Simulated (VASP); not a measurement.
A run of VASP 6.6.1 is set up as follows.

The input POSCAR:

```
RuIF
1.0
    3.6367727930      0.0000000000      0.0000000000
   -1.8183863965      3.1495376266      0.0000000000
    0.0000000000      0.0000000000     30.0073011232
Ru F I
1 1 1
Direct
    0.3333333333      0.6666666667      0.3002047089
    0.6666666667      0.3333333333      0.3444501701
    0.6666666667      0.3333333333      0.2551261406
```

File INCAR.step1:

```
PREC = Accurate ; ENCUT = 520
ISMEAR = -1 ; SIGMA = 0.02
LREAL = False ; LASPH = True
NELM = 80 ; LDIPOL = True
IDIPOL = 3 ; DIPOL = 0.5 0.5 0.300
NBANDS = 21 ; GGA = PE
ALGO = Normal ; EDIFF = 1E-4
LWAVE = True ; LCHARG = False
```

The input INCAR.step2:

```
PREC = Accurate ; ENCUT = 520
EDIFF = 1E-6 ; ISMEAR = -1
SIGMA = 0.02 ; LREAL = False
LASPH = True ; NELM = 80
ALGO = Normal ; ISIF = 2
LWAVE = False ; LCHARG = False
LDIPOL = True ; IDIPOL = 3
DIPOL = 0.5 0.5 0.300 ; METAGGA = R2SCAN
LMIXTAU = True ; NBANDS = 21
ISTART = 1
```

KPOINTS

```
Automatic mesh
0
Gamma
  12 12 1
```

Potentials or basis: VASP PAW PBE potentials, release 64 (Ru_pv, F, I).

Run with:

```console
$ cat potpaw_PBE.64/Ru_pv/POTCAR potpaw_PBE.64/F/POTCAR potpaw_PBE.64/I/POTCAR > POTCAR
$ cp INCAR.step1 INCAR
$ mpirun -np 1 vasp_std > vasp.out
$ cp INCAR.step2 INCAR
$ mpirun -np 1 vasp_std > vasp.out
```

**Question.** Estimate the largest force.

**Answer.** 0.040 eV/Å.

**Question.** Estimate the band gap on the k mesh.

**Answer.** 1.10 eV (least direct gap 1.20 eV).

Forces in eV/Å, atoms in the order of the input:
```
Ru   0.000  0.000 -0.034
F    0.000  0.000 -0.005
I    0.000  0.000  0.040
```

Caveat: the PAW data sets were made with another functional, which shifts forces and pressure a little; spin-orbit coupling is left out, which moves the levels of the heavy elements.

The r2SCAN single point behind this (3 atoms in its input) took 6.8 min on one MPI rank of Intel Xeon 6975P-C (Granite Rapids). The host was shared with other jobs, which can slow a run.
